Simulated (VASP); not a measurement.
## LuB2Os2: single point with r2SCAN

The system is LuB2Os2.

```
Os Lu B
1.0
     0.00000    3.78671    0.00000
     3.78671    0.00000    0.00000
     1.89336    1.89336   -4.39980
Os Lu B
2 1 2
Cartesian
  1.8934 3.7867 -2.1999
  3.7867 1.8934 -2.1999
  0.0000 0.0000 0.0000
  1.8934 1.8934 -1.1000
  3.7867 3.7867 -3.2999
```

* Program: VASP 6.6.1
* Task: single point
* Functional: r2SCAN
* Potentials or basis: VASP PAW PBE potentials, release 64 (Os_sv_GW, Lu, B)
* Cutoff: 620 eV
* k mesh: 5 × 5 × 5
* Occupations: fermi-dirac, width 0.1 eV
* Spin: no spin polarisation
* Dipole correction: no
* Further INCAR settings: ALGO = Normal; EDIFF = 1e-06; NBANDS = 40

```yaml
Pressure: 10.5 GPa
Largest_force: 0.429 eV/Å
Band_gap_on_the_k_mesh: zero (an odd number of electrons rules out a gap without spin polarisation)
```

Forces in eV/Å, atoms in the order of the input:
```
Os   0.000  0.000  0.000
Os   0.000  0.000  0.000
Lu   0.000  0.000  0.000
B    0.000  0.000  0.429
B    0.000  0.000 -0.429
```

Stress tensor (GPa, compression positive):
```
 8.12  0.00  0.00
 0.00  8.12  0.00
 0.00  0.00 15.29
```

Levels at points of the mesh, in eV from the Fermi level:
```csv
k point,band 30,band 31,band 32,band 33,band 34,band 35
"(0.00, 0.00, 0.00)",-0.08,-0.08,-0.02,0.52,1.55,4.02
```

Run time: 4.3 min on 1 thread of Intel(R) Xeon(R) 6975P-C (Granite Rapids), on a shared host, peak memory 0.25 GiB.

Caveat: the k points lie up to 0.36 Å⁻¹ apart, too coarse for converged energies and pressures of a metal; the PAW data sets were made with another functional, which shifts forces and pressure a little; spin-orbit coupling is left out, which moves the levels of the heavy elements.
